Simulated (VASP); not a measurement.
# Pd in VASP: relaxation of the atoms with PBE

Aim: the relaxation of the atoms of Pd with PBE.

All numbers are computed with VASP 6.6.1; they aren't measurements. Logs are shortened: lines on timing, memory, paths and dates and some standing lists are left out, and cuts for length are marked.

**1. The cell of the first run**

The cell holds a slab with vacuum, 4 atoms: a = 2.790 Å, b = 2.790 Å, c = 22.833 Å, α = 90.00°, β = 90.00°, γ = 120.00°.

**2. Relaxation of the atoms, PBE**

Input file INCAR:

```
PREC = Accurate
ENCUT = 520
EDIFF = 1E-6
ISMEAR = -1
SIGMA = 0.08
LREAL = F
LASPH = T
NELM = 60
ALGO = Normal
ISIF = 2
LWAVE = F
LCHARG = F
LDIPOL = T
IDIPOL = 3
DIPOL = 0.5 0.5 0.500
GGA = PE
IBRION = 2
NSW = 32
EDIFFG = -0.01
KPAR = 2
```

Input file KPOINTS:

```
regular mesh
0
Gamma
  17 17 1
```

Input file POSCAR:

```
Pd
1.0
    2.7896894626      0.0000000000      0.0000000000
   -1.3948447313      2.4159419433      0.0000000000
    0.0000000000      0.0000000000     22.8333000000
Pd
4
Direct
    0.0000000000      0.0000000000      0.3506261975
    0.3333333333      0.6666666667      0.4505346449
    0.6666666667      0.3333333333      0.5494653539
    0.0000000000      0.0000000000      0.6493738031
```

Potentials or basis: VASP PAW PBE potentials, release 64 (Pd).

On the command line:

```console
cat potpaw_PBE.64/Pd/POTCAR > POTCAR
mpirun -np 2 vasp_std > vasp.out
```

OUTCAR:

```text
PREC = Accurate
   ENCUT = 520
   EDIFF = 1E-6
   ISMEAR = -1
   LREAL = F
   LASPH = T
   NELM = 60
   ISIF = 2
   GGA = PE
   IBRION = 2
   NSW = 32
   EDIFFG = -0.01

 ion  position               nearest neighbor table
   1  0.000  0.000  0.351-   2 2.79   2 2.79   2 2.79
   2  0.333  0.667  0.451-   3 2.77   3 2.77   3 2.77   1 2.79   1 2.79   1 2.79
   3  0.667  0.333  0.549-   2 2.77   2 2.77   2 2.77   4 2.79   4 2.79   4 2.79
   4  0.000  0.000  0.649-   3 2.79   3 2.79   3 2.79

  LATTYP: Found a hexagonal cell.
 ALAT       =     2.7896894626
 C/A-ratio  =     8.1848895033

  Lattice vectors:

 A1 = (   2.7896894626,   0.0000000000,   0.0000000000)
 A2 = (  -1.3948447313,   2.4159419433,   0.0000000000)
 A3 = (   0.0000000000,   0.0000000000,  22.8333000000)

Analysis of symmetry for initial positions (statically):
=====================================================================
 Subroutine PRICEL returns:
 Original cell was already a primitive cell.

 Routine SETGRP: Setting up the symmetry group for a
 hexagonal supercell.

 Subroutine GETGRP returns: Found 12 space group operations
 (whereof 12 operations were pure point group operations)
 out of a pool of 24 trial point group operations.

The static configuration has the point symmetry D_3d.

Analysis of symmetry for dynamics (positions and initial velocities):
=====================================================================
 Subroutine PRICEL returns:
 Original cell was already a primitive cell.

 Routine SETGRP: Setting up the symmetry group for a
 hexagonal supercell.

 Subroutine GETGRP returns: Found 12 space group operations
 (whereof 12 operations were pure point group operations)
 out of a pool of 24 trial point group operations.

The dynamic configuration has the point symmetry D_3d.

 Subroutine INISYM returns: Found 12 space group operations
 (whereof 12 operations are pure point group operations),
 and found     1 'primitive' translations

----------------------------------------------------------------------------------------

                                     Primitive cell

  volume of cell :     153.8902

  direct lattice vectors                    reciprocal lattice vectors
     2.789689463  0.000000000  0.000000000     0.358462837  0.206958616  0.000000000
    -1.394844731  2.415941943  0.000000000     0.000000000  0.413917231  0.000000000
     0.000000000  0.000000000 22.833300000     0.000000000  0.000000000  0.043795684

  length of vectors
     2.789689463  2.789689463 22.833300000     0.413917231  0.413917231  0.043795684

  position of ions in fractional coordinates (direct lattice)
     0.000000000  0.000000000  0.350626197
     0.333333333  0.666666667  0.450534645
     0.666666667  0.333333333  0.549465354
     0.000000000  0.000000000  0.649373803

  ion indices of the primitive-cell ions
   primitive index   ion index
                 1           1
                 2           2
                 3           3
                 4           4

----------------------------------------------------------------------------------------

 KPOINTS: regular mesh

Automatic generation of k-mesh.
 Grid dimensions read from file:
 generate k-points for:   17   17    1

 Generating k-lattice:

  Cartesian coordinates                     Fractional coordinates (reciprocal lattice)
     0.021086049  0.012174036  0.000000000     0.058823529  0.000000000  0.000000000
     0.000000000  0.024348072  0.000000000     0.000000000  0.058823529  0.000000000
     0.000000000  0.000000000  0.043795684     0.000000000  0.000000000  1.000000000
[... 68 lines left out ...]
   NELECT =      40.0000    total number of electrons
   NUPDOWN=      -1.0000    fix difference up-down
   EMIN   =  10.00;   EMAX   =-10.00  energy-range for DOS
   EFERMI =   0.00;   METHOD = LEGACY
   ISMEAR =    -1;   SIGMA  =   0.08  broadening in eV -4-tet -1-fermi 0-gaus
   EFERMI_NEDOS =   21; number of points for ismear=-14 and -15
   IALGO  =     38    algorithm
   IMIX   =      4    mixing-type and parameters
     AMIX     =   0.40;   BMIX     =  1.00
     AMIX_MAG =   1.60;   BMIX_MAG =  1.00
  volume/ion in A,a.u.               =      38.47       259.63
  Fermi-wavevector in a.u.,A,eV,Ry     =   1.044779  1.974346 14.851622  1.091563
  Thomas-Fermi vector in A             =   2.179546
   LORBIT       =      0    0 simple, 1 ext, 2 COOP (PROOUT), +10 PAW based schemes
   GGA     = PE    functional components
   LHFCALC =     F    Hartree Fock is set to
   AEXX    =    0.0000 exact exchange contribution
   IVDW    =     0    specifies the selected vdW correction
   LEPSILON=     F    determine dielectric tensor
   LRPA    =     F    only Hartree local field effects (RPA)
 conjugate gradient relaxation of ions
 non-spin polarized calculation
  energy-cutoff  :      520.00
  volume of cell :      153.89
 maximum number of plane-waves:      4173
 NGX is ok and might be reduce to    24

 dipolmoment           0.000000      0.000000     -0.000000 electrons x Angstroem

--------------------------------------- Ionic step        1  -------------------------------------------

 number of electron      40.0000007 magnetization

 Free energy of the ion-electron system (eV)
  ---------------------------------------------------
  ext. energy  EPLUGINS =         0.00000000
  ---------------------------------------------------
  free energy    TOTEN  =       -19.84259627 eV

  energy without entropy =      -19.64817272  energy(sigma->0) =      -19.74538450

------------------------ aborting loop because EDIFF is reached ----------------------------------------

  FORCE on cell =-STRESS in cart. coord.  units (eV):
  Direction    XX          YY          ZZ          XY          YZ          ZX
  --------------------------------------------------------------------------------------
  -------------------------------------------------------------------------------------
  Total       -2.0744983     -2.0744983     -0.1169258      0.0000000      0.0000000      0.0000000
  in kB      -21.5979550    -21.5979550     -1.2173342      0.0000000      0.0000000      0.0000000
  external PRESSURE =     -14.8044147 kB  Pullay stress =       0.0000000 kB

 VOLUME and BASIS-vectors are now :
 -----------------------------------------------------------------------------
  energy-cutoff  :      520.00
  volume of cell :      153.89
      direct lattice vectors                 reciprocal lattice vectors
     2.789689463  0.000000000  0.000000000     0.358462837  0.206958616  0.000000000
    -1.394844731  2.415941943  0.000000000     0.000000000  0.413917231  0.000000000
     0.000000000  0.000000000 22.833300000     0.000000000  0.000000000  0.043795684

 POSITION                                       TOTAL-FORCE (eV/Angst)
 -----------------------------------------------------------------------------------
      0.00000      0.00000      8.00595        -0.000000      0.000000      0.013031
     -0.00000      1.61063     10.28719         0.000000      0.000000     -0.001884
      1.39484      0.80531     12.54611         0.000000     -0.000000      0.001884
      0.00000      0.00000     14.82735        -0.000000     -0.000000     -0.013031
 -----------------------------------------------------------------------------------
    total drift:                                0.000000     -0.000000      0.000013

  FREE ENERGIE OF THE ION-ELECTRON SYSTEM (eV)
  ---------------------------------------------------
  free  energy   TOTEN  =       -19.8425962723 eV

  energy  without entropy=      -19.6481727243  energy(sigma->0) =      -19.74538450

--------------------------------------- Ionic step        2  -------------------------------------------

 number of electron      40.0000007 magnetization

 dipolmoment           0.000000      0.000000      0.000000 electrons x Angstroem

 Free energy of the ion-electron system (eV)
  ---------------------------------------------------
  ext. energy  EPLUGINS =         0.00000000
  ---------------------------------------------------
  free energy    TOTEN  =       -19.84261189 eV

  energy without entropy =      -19.64815238  energy(sigma->0) =      -19.74538213

 E-fermi :   0.5109     XC(G=0):  -5.8906

 val. band max:        0.5105339027   @ k =   0.3529   0.2353   0.0000
 cond. band min:       0.5143133520   @ k =   0.2941   0.1176   0.0000
 fundamental gap:      0.0037794493
 Fermi energy:         0.5108537477

 k-point     1 :       0.0000    0.0000    0.0000
  band No.  band energies     occupation
      1      -5.8806      2.00000
      2      -4.8221      2.00000
      3      -4.3008      2.00000
      4      -4.1456      2.00000
      5      -2.1510      2.00000
      6      -2.0998      2.00000
[... 637 lines left out ...]
     23       2.1730      0.00000
     24       4.3557      0.00000

 [... further k-points ...]

------------------------ aborting loop because EDIFF is reached ----------------------------------------

 vacuum level on the upper side and lower side of the slab       (xc-potential included)        -0.053        -0.053

  FORCE on cell =-STRESS in cart. coord.  units (eV):
  Direction    XX          YY          ZZ          XY          YZ          ZX
  --------------------------------------------------------------------------------------
  -------------------------------------------------------------------------------------
  Total       -2.0673623     -2.0673623     -0.1023207      0.0000000      0.0000000      0.0000000
  in kB      -21.5236606    -21.5236606     -1.0652784      0.0000000      0.0000000      0.0000000
  external PRESSURE =     -14.7041999 kB  Pullay stress =       0.0000000 kB

 VOLUME and BASIS-vectors are now :
 -----------------------------------------------------------------------------
  energy-cutoff  :      520.00
  volume of cell :      153.89
      direct lattice vectors                 reciprocal lattice vectors
     2.789689463  0.000000000  0.000000000     0.358462837  0.206958616  0.000000000
    -1.394844731  2.415941943  0.000000000     0.000000000  0.413917231  0.000000000
     0.000000000  0.000000000 22.833300000     0.000000000  0.000000000  0.043795684

 POSITION                                       TOTAL-FORCE (eV/Angst)
 -----------------------------------------------------------------------------------
      2.78969      0.00000      8.00658         0.000000      0.000000      0.009305
     -0.00000      1.61063     10.28710        -0.000000      0.000000      0.002824
      1.39484      0.80531     12.54620         0.000000     -0.000000     -0.002824
      1.39484      2.41594     14.82672        -0.000000     -0.000000     -0.009305
 -----------------------------------------------------------------------------------
    total drift:                                0.000000     -0.000000      0.000013

  FREE ENERGIE OF THE ION-ELECTRON SYSTEM (eV)
  ---------------------------------------------------
  free  energy   TOTEN  =       -19.8426118881 eV

  energy  without entropy=      -19.6481523818  energy(sigma->0) =      -19.74538213

 reached required accuracy - stopping structural energy minimisation

 vacuum level on the upper side and lower side of the slab         5.695         5.695
```

Run time: 71 s. Hardware: 2 MPI ranks of Intel Xeon 6975P-C (Granite Rapids), shared host; peak memory 0.35 GiB.

Results:

| Quantity | Value |
| --- | --- |
| Free energy | -19.8426 eV |
| Energy gained by relaxing | 0.0 meV/atom |
| Ionic steps | 2 |
| Largest force after relaxing | 0.009 eV/Å |
| Band gap on the k mesh | zero (bands 20 and 21 overlap by 0.85 eV) |

Forces on the atoms (eV/Å):
```
Pd   0.000  0.000  0.009
Pd   0.000  0.000  0.003
Pd   0.000  0.000 -0.003
Pd   0.000  0.000 -0.009
```

Final structure:
```cif
data_structure
_symmetry_space_group_name_H-M 'P 1'
_symmetry_Int_Tables_number 1
_cell_length_a 2.7897
_cell_length_b 2.7897
_cell_length_c 22.8333
_cell_angle_alpha 90.000
_cell_angle_beta 90.000
_cell_angle_gamma 120.000
_cell_volume 153.89
loop_
_atom_site_label
_atom_site_type_symbol
_atom_site_fract_x
_atom_site_fract_y
_atom_site_fract_z
_atom_site_occupancy
Pd1 Pd 0.00000 0.00000 0.35065 1
Pd2 Pd 0.33333 0.66667 0.45053 1
Pd3 Pd 0.66667 0.33333 0.54947 1
Pd4 Pd 0.00000 0.00000 0.64935 1
```

Levels at points of the mesh, in eV from the Fermi level:
```tsv
k point	band 17	band 18	band 19	band 20	band 21	band 22	band 23	band 24
(0.00, 0.00, 0.00)	-1.15	-0.91	-0.91	-0.41	-0.41	-0.08	-0.08	0.50
```
